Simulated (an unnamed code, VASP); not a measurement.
Two plane-wave programs on GaNi

```xyz
2
Lattice="2.8860 0.0000 0.0000 0.0000 2.8860 0.0000 0.0000 0.0000 2.8860" Properties=species:S:1:pos:R:3 pbc="T T T"
Ga    0.0066    0.0784    2.8855
Ni    1.5135    1.4658    1.4448
```

Alike in both runs: task single point; functional LDA; k mesh 7 × 7 × 7; occupations fermi-dirac, width 0.1 eV; collinear spin.

```csv
,VASP,unnamed code
version,VASP 6.6.1,unnamed code
potentials or method,"VASP PAW LDA potentials, release 64 (Ga_d, Ni), cutoff 520 eV","plane waves, PAW"
valence electrons in the cell,23,31
```

The unnamed code gave:

| Item | Value |
| --- | --- |
| pressure (GPa) | -7.5 |
| traceless stress, the component that is largest in VASP (GPa) | -0.56 |
| rms of the force components (eV/Å) | 0.214 |
| net moment per atom (μB) | 0.00 |

**Question.** What did VASP give for the same quantities?

**Answer.** Pressure (GPa): -7.1; traceless stress, the component that is largest in VASP (GPa): -0.56; rms of the force components (eV/Å): 0.220; net moment per atom (μB): 0.00.

LDA's correlation is that of Perdew and Zunger in VASP and of Perdew and Wang (1992) in the unnamed code. Atom by atom the forces differ by 0.005 eV/Å (rms over components). VASP's potentials hold 23 valence electrons a cell and the unnamed code's 31, so a difference there can come from the potentials and not from the codes. The unnamed code's warnings: seeded moment not kept, stress scf threshold loose.

Time and hardware:

- unnamed code: 37 s of wall time on 1 thread of an Arm Neoverse V1.

Each time is that of a single run on a host shared with other jobs, which can slow it. A run may also have computed things that aren't shown. The unnamed code was a development build. These times show the scale of the cost.
